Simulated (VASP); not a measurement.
# Zr2TeS (R-3m) in VASP: a series of runs, part 3 of 3

VASP 6.6.1. The steps go on from the part before.

### 5 Single point, PBEsol

This run uses another cell than the first one, of 20.68 Å³/atom, 1.003 times its volume.

Contents of INCAR:

```
SYSTEM = Zr2TeS
PREC = Accurate
ENCUT = 520
EDIFF = 1E-6
ISMEAR = -1
SIGMA = 0.15
LREAL = .FALSE.
LASPH = .TRUE.
NELM = 100
ALGO = Normal
ISIF = 2
LWAVE = .FALSE.
LCHARG = .FALSE.
GGA = PS
NBANDS = 26
```

Contents of KPOINTS:

```
regular mesh
0
G
  15 15 15
  0 0 0
```

Contents of POSCAR:

```
Zr2TeS
1.0
    1.8949480219      1.0940487506      6.6516244788
   -1.8949480219      1.0940487506      6.6516244788
    0.0000000000     -2.1880975011      6.6516244788
Zr Te S
2 1 1
Direct
    0.2282625126      0.2282625126      0.2282625126
    0.7717374874      0.7717374874      0.7717374874
    0.0000000000      0.0000000000      0.0000000000
    0.5000000000      0.5000000000      0.5000000000
```

Potentials or basis: VASP PAW PBE potentials, release 64 (Zr_sv, Te, S).

Started as:

```console
> cat potpaw_PBE.64/Zr_sv/POTCAR potpaw_PBE.64/Te/POTCAR potpaw_PBE.64/S/POTCAR > POTCAR
> mpirun -np 1 vasp_std > vasp.out
```

OUTCAR:

```text
SYSTEM = Zr2TeS
   PREC = Accurate
   ENCUT = 520
   EDIFF = 1E-6
   ISMEAR = -1
   LREAL = .FALSE.
   LASPH = .TRUE.
   NELM = 100
   ISIF = 2
   GGA = PS

 ion  position               nearest neighbor table
   1  0.228  0.228  0.228-   4 2.51   4 2.51   4 2.51   3 3.03   3 3.03   3 3.03   2 3.29   2 3.29
                             2 3.29
   2  0.772  0.772  0.772-   4 2.51   4 2.51   4 2.51   3 3.03   3 3.03   3 3.03   1 3.29   1 3.29
                             1 3.29
   3  0.000  0.000  0.000-   2 3.03   2 3.03   1 3.03   1 3.03   2 3.03   1 3.03
   4  0.500  0.500  0.500-   1 2.51   1 2.51   2 2.51   2 2.51   1 2.51   2 2.51

  LATTYP: Found a trigonal (rhomboedric) cell.
 ALAT       =     7.0022766927
 COS(alpha) =     0.8535308829

  Lattice vectors:

 A1 = (   1.8949480219,   1.0940487506,   6.6516244788)
 A2 = (  -1.8949480219,   1.0940487506,   6.6516244788)
 A3 = (   0.0000000000,  -2.1880975011,   6.6516244788)

Analysis of symmetry for initial positions (statically):
=====================================================================
 Subroutine PRICEL returns:
 Original cell was already a primitive cell.

 Routine SETGRP: Setting up the symmetry group for a
 trigonal (rhombohedral) supercell.

 Subroutine GETGRP returns: Found 12 space group operations
 (whereof 12 operations were pure point group operations)
 out of a pool of 12 trial point group operations.

The static configuration has the point symmetry D_3d.

Analysis of symmetry for dynamics (positions and initial velocities):
=====================================================================
 Subroutine PRICEL returns:
 Original cell was already a primitive cell.

 Routine SETGRP: Setting up the symmetry group for a
 trigonal (rhombohedral) supercell.

 Subroutine GETGRP returns: Found 12 space group operations
 (whereof 12 operations were pure point group operations)
 out of a pool of 12 trial point group operations.

The dynamic configuration has the point symmetry D_3d.

 Subroutine INISYM returns: Found 12 space group operations
 (whereof 12 operations are pure point group operations),
 and found     1 'primitive' translations

----------------------------------------------------------------------------------------

                                     Primitive cell

  volume of cell :      82.7395

  direct lattice vectors                    reciprocal lattice vectors
     1.894948022  1.094048751  6.651624479     0.263859480  0.152339342  0.050113072
    -1.894948022  1.094048751  6.651624479    -0.263859480  0.152339342  0.050113072
     0.000000000 -2.188097501  6.651624479     0.000000000 -0.304678684  0.050113072

  length of vectors
     7.002276693  7.002276693  7.002276693     0.308772441  0.308772441  0.308772441

  position of ions in fractional coordinates (direct lattice)
     0.228262513  0.228262513  0.228262513
     0.771737487  0.771737487  0.771737487
     0.000000000  0.000000000  0.000000000
     0.500000000  0.500000000  0.500000000

  ion indices of the primitive-cell ions
   primitive index   ion index
                 1           1
                 2           2
                 3           3
                 4           4

----------------------------------------------------------------------------------------

 KPOINTS: regular mesh

Automatic generation of k-mesh.
 Grid dimensions read from file:
 generate k-points for:   15   15   15

 Generating k-lattice:

  Cartesian coordinates                     Fractional coordinates (reciprocal lattice)
     0.017590632  0.010155956  0.003340871     0.066666667  0.000000000 -0.000000000
    -0.017590632  0.010155956  0.003340871     0.000000000  0.066666667 -0.000000000
     0.000000000 -0.020311912  0.003340871    -0.000000000 -0.000000000  0.066666667

  Length of vectors
     0.020584829  0.020584829  0.020584829

  Shift w.r.t. Gamma in fractional coordinates (k-lattice)
     0.000000000  0.000000000  0.000000000

 Subroutine IBZKPT returns following result:
 ===========================================

 Found    344 irreducible k-points:

 Following reciprocal coordinates:
            Coordinates               Weight
  0.000000  0.000000  0.000000      1.000000
  0.066667  0.000000  0.000000      6.000000
  0.133333 -0.000000  0.000000      6.000000
  0.200000  0.000000  0.000000      6.000000
  0.266667 -0.000000  0.000000      6.000000
  0.333333  0.000000  0.000000      6.000000
[... 16 lines left out ...]
  0.133333  0.133333  0.000000      6.000000
  0.200000  0.133333  0.000000     12.000000
 [... further k-points ...]
   k-points           NKPTS =    344   k-points in BZ     NKDIM =    344   number of bands    NBANDS=     26
   number of dos      NEDOS =    301   number of ions     NIONS =      4
   total plane-waves  NPLWV = 157464
   dimension x,y,z NGX =    54 NGY =   54 NGZ =   54
   dimension x,y,z NGXF=   108 NGYF=  108 NGZF=  108
   ions per type =               2   1   1
   NGX,Y,Z   is equivalent  to a cutoff of  12.82, 12.82, 12.82 a.u.
   NGXF,Y,Z  is equivalent  to a cutoff of  25.64, 25.64, 25.64 a.u.
 SYSTEM =  Zr2TeS
   PREC   = accura    normal or accurate (medium, high low for compatibility)
   ISTART =      0    job   : 0-new  1-cont  2-samecut
   ICHARG =      2    charge: 1-file 2-atom 10-const
   ISPIN  =      1    spin polarized calculation?
   LNONCOLLINEAR =      F non collinear calculations
   LSORBIT =      F    spin-orbit coupling
   LASPH  =      T    aspherical Exc in radial PAW
   ENCUT  =  520.0 eV  38.22 Ry    6.18 a.u.  13.02 13.02 13.02*2*pi/ulx,y,z
   NELM   =    100;   NELMIN=  2; NELMDL= -5     # of ELM steps
   EDIFF  = 0.1E-05   stopping-criterion for ELM
   LREAL  =      F    real-space projection
[... 7 lines left out ...]
   TEBEG  =    0.0;   TEEND  =   0.0 temperature during run
   PSTRESS=    0.0 pullay stress
   NELECT =      36.0000    total number of electrons
   NUPDOWN=      -1.0000    fix difference up-down
   EMIN   =  10.00;   EMAX   =-10.00  energy-range for DOS
   EFERMI =   0.00;   METHOD = LEGACY
   ISMEAR =    -1;   SIGMA  =   0.15  broadening in eV -4-tet -1-fermi 0-gaus
   EFERMI_NEDOS =   21; number of points for ismear=-14 and -15
   IALGO  =     38    algorithm
   IMIX   =      4    mixing-type and parameters
     AMIX     =   0.40;   BMIX     =  1.00
     AMIX_MAG =   1.60;   BMIX_MAG =  1.00
  volume/ion in A,a.u.               =      20.68       139.59
  Fermi-wavevector in a.u.,A,eV,Ry     =   1.240523  2.344248 20.937956  1.538896
  Thomas-Fermi vector in A             =   2.374960
   LORBIT       =      0    0 simple, 1 ext, 2 COOP (PROOUT), +10 PAW based schemes
   GGA     = PS    functional components
   LHFCALC =     F    Hartree Fock is set to
   AEXX    =    0.0000 exact exchange contribution
   IVDW    =     0    specifies the selected vdW correction
   LEPSILON=     F    determine dielectric tensor
   LRPA    =     F    only Hartree local field effects (RPA)
 non-spin polarized calculation
  energy-cutoff  :      520.00
  volume of cell :       82.74
 maximum number of plane-waves:      2247
 NGX is ok and might be reduce to    54
   NGX = 27   NGY = 27   NGZ = 27

 number of electron      36.0000001 magnetization

 Free energy of the ion-electron system (eV)
  ---------------------------------------------------
  ext. energy  EPLUGINS =         0.00000000
  ---------------------------------------------------
  free energy    TOTEN  =       -31.08492645 eV

  energy without entropy =      -30.91580599  energy(sigma->0) =      -31.00036622

 E-fermi :  10.3475     XC(G=0): -11.1948

 val. band max:       10.3393245902   @ k =  -0.3333  -0.4667   0.1333
 cond. band min:      10.3525415331   @ k =   0.0667   0.0000   0.0000
 fundamental gap:      0.0132169429
 Fermi energy:        10.3474934924

 k-point     1 :       0.0000    0.0000    0.0000
  band No.  band energies     occupation
      1     -39.1567      2.00000
      2     -39.0967      2.00000
      3     -17.5230      2.00000
      4     -17.2538      2.00000
      5     -17.2538      2.00000
      6     -17.1745      2.00000
[... 18 lines left out ...]
     25      12.2145      0.00001
     26      14.1972      0.00000
[... 644 lines left out ...]
      4     -17.3283      2.00000
      5     -17.2890      2.00000
      6     -17.2031      2.00000
[... 18 lines left out ...]
     25      13.2680      0.00000
     26      14.2392      0.00000

 [... further k-points ...]

------------------------ aborting loop because EDIFF is reached ----------------------------------------

  FORCE on cell =-STRESS in cart. coord.  units (eV):
  Direction    XX          YY          ZZ          XY          YZ          ZX
  --------------------------------------------------------------------------------------
  -------------------------------------------------------------------------------------
  Total        0.1086641      0.1086641      0.0901481      0.0000000      0.0000000     -0.0000000
  in kB        2.1041831      2.1041831      1.7456387      0.0000000      0.0000000     -0.0000000
  external PRESSURE =       1.9846683 kB  Pullay stress =       0.0000000 kB

 VOLUME and BASIS-vectors are now :
 -----------------------------------------------------------------------------
  energy-cutoff  :      520.00
  volume of cell :       82.74
      direct lattice vectors                 reciprocal lattice vectors
     1.894948022  1.094048751  6.651624479     0.263859480  0.152339342  0.050113072
    -1.894948022  1.094048751  6.651624479    -0.263859480  0.152339342  0.050113072
     0.000000000 -2.188097501  6.651624479     0.000000000 -0.304678684  0.050113072

 POSITION                                       TOTAL-FORCE (eV/Angst)
 -----------------------------------------------------------------------------------
      0.00000      0.00000      4.55495         0.000000      0.000000      0.013083
      0.00000      0.00000     15.39992         0.000000     -0.000000     -0.013083
      0.00000      0.00000      0.00000        -0.000000     -0.000000      0.000000
      0.00000      0.00000      9.97744         0.000000     -0.000000     -0.000000
 -----------------------------------------------------------------------------------
    total drift:                               -0.000000     -0.000000      0.000000

  FREE ENERGIE OF THE ION-ELECTRON SYSTEM (eV)
  ---------------------------------------------------
  free  energy   TOTEN  =       -31.0849264510 eV

  energy  without entropy=      -30.9158059875  energy(sigma->0) =      -31.00036622
```

Wall time 25 min (1 thread of Intel Xeon Platinum 8488C (Sapphire Rapids), shared host); peak memory 0.94 GiB.

Results:

```yaml
Free_energy: -31.0849 eV
Pressure: 0.2 GPa
Largest_force: 0.013 eV/Å
Band_gap_on_the_k_mesh: zero (band 18 reaches 11.26 eV, above the bottom of band 19 at 9.96 eV)
```

Forces in eV/Å, atoms in the order of the input:
```
Zr   0.000  0.000  0.013
Zr   0.000  0.000 -0.013
Te   0.000  0.000  0.000
S    0.000  0.000  0.000
```

Levels at points of the mesh, in eV from the Fermi level:
```tsv
k point	band 14	band 15	band 16	band 17	band 18	band 19	band 20	band 21	band 22	band 23
(0.00, 0.00, 0.00)	-3.26	-1.33	-1.33	-0.87	-0.87	-0.39	-0.10	-0.10	1.20	1.25
```

Caveat: the PAW data sets were made with another functional, which shifts forces and pressure a little; spin-orbit coupling is left out, which moves the levels of the heavy elements.

### 6 Summary

| task | cell | k mesh | cutoff (eV) | smearing | gap on the mesh (eV) | pressure (GPa) | largest force (eV/Å) |
| --- | --- | --- | --- | --- | --- | --- | --- |
| single point | a = 7.015 Å, angles 31.3°, 4 atoms | 15 × 15 × 15 | 520 | gaussian 0.1 eV | none | 0.2 | 0.02 |
| single point | a = 7.019 Å, angles 31.3°, 4 atoms | 6 × 6 × 6 | 520 | gaussian 0.1 eV | none | 0.1 | 0.04 |
| relaxation of cell and atoms | relaxed from a = 6.716 Å, angles 33.6°, 4 atoms | 6 × 6 × 6 | 600 | gaussian 0.1 eV | none | 0.0 | 0.03 |
| single point | a = 7.002 Å, angles 31.4°, 4 atoms | 15 × 15 × 15 | 520 | fermi-dirac 0.15 eV | none | 0.2 | 0.01 |

Alike in all rows: level PBEsol; potentials or basis VASP PAW PBE potentials, release 64 (Zr_sv, Te, S); no spin polarisation.

Caveats: the PAW data sets were made with another functional, which shifts forces and pressure a little; spin-orbit coupling is left out, which moves the levels of the heavy elements; the relaxation stopped at a loose force limit of 0.05 eV/Å, so its end isn't a converged minimum (some runs).

Total energies depend on the potentials used, so only differences within one code and one set of settings carry meaning.
